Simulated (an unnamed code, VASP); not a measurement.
# Two plane-wave programs on BaB4

```
CELL_PARAMETERS angstrom
0.00000 3.77170 0.00000
3.77170 0.00000 0.00000
1.88585 1.88585 -4.47063
ATOMIC_POSITIONS crystal
B 0.75000 0.25000 0.50000
B 0.25000 0.75000 0.50000
B 0.37700 0.37700 0.24600
B 0.62300 0.62300 0.75400
Ba 0.00000 0.00000 0.00000
```

Alike in both runs: task single point; functional r2SCAN; k mesh 5 × 5 × 5; occupations methfessel-paxton of order 1, width 0.001 eV; no spin polarisation.

|  | VASP | unnamed code |
| --- | --- | --- |
| version | VASP 6.6.1 | unnamed code |
| potentials or method | VASP PAW PBE potentials, release 64 (B, Ba_sv), cutoff 550 eV | PAW plane waves |
| valence electrons in the cell | 22 | 22 |

The unnamed code gave:

- gap on the k mesh at the Fermi level (eV): none
- pressure (GPa): -10.0
- traceless stress, the component that is largest in VASP (GPa): -2.13
- rms of the force components (eV/Å): 0.619

Estimate VASP's values.

gap on the k mesh at the Fermi level (eV): none; pressure (GPa): -8.1; traceless stress, the component that is largest in VASP (GPa): -1.91; rms of the force components (eV/Å): 0.639.

VASP's potentials were made for PBE, not for r2SCAN. Atom by atom the forces differ by 0.020 eV/Å (rms over components). A gap of «none» marks a metal or a gap that the smearing closes. The functional is the same, so the differences come from potentials, cutoffs and numerics.

The k mesh is coarse, so the values compare programs but aren't converged. Neither program's run includes spin-orbit coupling.

Run times:

|  | VASP | unnamed code |
| --- | --- | --- |
| wall time | not given | 5.6 s |
| run on | 1 core | 1 thread |
| processor | Intel Xeon 8259CL | Arm Neoverse V1 |
| launch command | `mpirun -np 1 vasp_std > vasp.out` | `dft run input.yaml --threads 1 --pin off --max-ram 2560MiB --backend cpu --events-out ev --progress --plain --runs-dir out` |

Each time is that of a single run on a host shared with other jobs, which can slow it. A time includes anything else that the run computed. The unnamed code was a development build. These times show the scale of the cost.
